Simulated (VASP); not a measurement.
**Ga2O3: single point with r2SCAN+rVV10**

Ga2O3:

```
Ga O
1.0
     6.10411   -1.51608    0.00182
     6.10411    1.51608    0.00182
    -1.38365    0.00000    5.62839
Ga O
4 6
Cartesian
  3.2156 0.0000 3.8602
  7.6090 0.0000 1.7718
  10.8152 0.0000 1.1562
  0.0094 0.0000 4.4758
  5.1186 0.0000 4.1924
  5.7060 0.0000 1.4396
  9.4911 0.0000 2.4655
  1.3335 0.0000 3.1665
  8.9550 0.0000 5.0169
  1.8695 0.0000 0.6152
```

```yaml
Program: VASP 6.6.1
Task: single point
Functional: r2SCAN
Dispersion: rVV10
Potentials_or_basis: VASP PAW PBE potentials, release 64 (Ga_d, O)
Cutoff: 520 eV
k_mesh: 9 × 9 × 5
Occupations: fermi-dirac, width 0.05 eV
Spin: no spin polarisation
```

```
Pressure               : 1.8 GPa
Largest force          : 0.085 eV/Å
Band gap on the k mesh : 3.04 eV (least direct gap 3.06 eV)
```

Forces on the atoms (eV/Å):
```
Ga   0.006  0.000 -0.041
Ga  -0.006  0.000  0.041
Ga  -0.028  0.000 -0.001
Ga   0.028  0.000  0.001
O   -0.079  0.000 -0.030
O    0.079  0.000  0.030
O   -0.030  0.000  0.053
O    0.030  0.000 -0.053
O   -0.064  0.000 -0.034
O    0.064  0.000  0.034
```

Stress tensor (GPa, compression positive):
```
1.63 0.00 0.03
0.00 2.03 0.00
0.03 0.00 1.74
```

Levels at points of the mesh, in eV from the valence-band top:
```csv
k point,band 42,band 43,band 44,band 45,band 46,band 47
"(0.00, 0.00, 0.00)",-0.49,-0.27,-0.02,3.04,6.39,7.43
```

Run time: 2.2 h on 1 thread of Oxide Virtual Turin-like Processor, on a shared host, peak memory 1 GiB.

Caveat: the PAW data sets were made with another functional, which shifts forces and pressure a little. r2SCAN opens gaps a little over a GGA but as a rule still falls short of measured ones.
